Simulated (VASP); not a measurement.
Here is a VASP 6.6.1 calculation.

The input INCAR:

```
SYSTEM = C
PREC = Accurate
ENCUT = 600
EDIFF = 1E-6
ISMEAR = 0
SIGMA = 0.01
LREAL = .False.
LASPH = .True.
NELM = 120
ALGO = Normal
ISIF = 2
LWAVE = .False.
LCHARG = .False.
GGA = PE
NBANDS = 26
GGA_COMPAT = .False.
```

KPOINTS

```
Automatic mesh
0
Gamma
  6 6 6
  0 0 0
```

Contents of POSCAR:

```
C
1.0
    3.5716976264      0.0000000000      0.0000000000
    0.0000000000      3.5716976264      0.0000000000
    0.0000000000      0.0000000000      3.5716976264
C
8
Direct
    0.0000000000      0.0000000000      0.0000000000
    0.0000000000      0.5000000000      0.5000000000
    0.5000000000      0.0000000000      0.5000000000
    0.5000000000      0.5000000000      0.0000000000
    0.2500000000      0.2500000000      0.2500000000
    0.2500000000      0.7500000000      0.7500000000
    0.7500000000      0.2500000000      0.7500000000
    0.7500000000      0.7500000000      0.2500000000
```

Potentials or basis: VASP PAW PBE potentials, release 64 (C).

The run is started by

```console
$ cat potpaw_PBE.64/C/POTCAR > POTCAR
$ mpirun -np 1 vasp_std > vasp.out
```

Q: What does it give for the pressure?

A: 0.0 GPa.

Q: What does it give for the band gap on the k mesh?

A: 4.14 eV.

A k mesh can miss the band edges.

The PBE single point behind this (8 atoms in its input) needed 42 s on one MPI rank of Intel Xeon 8259CL. The host was shared, so the time is rough.
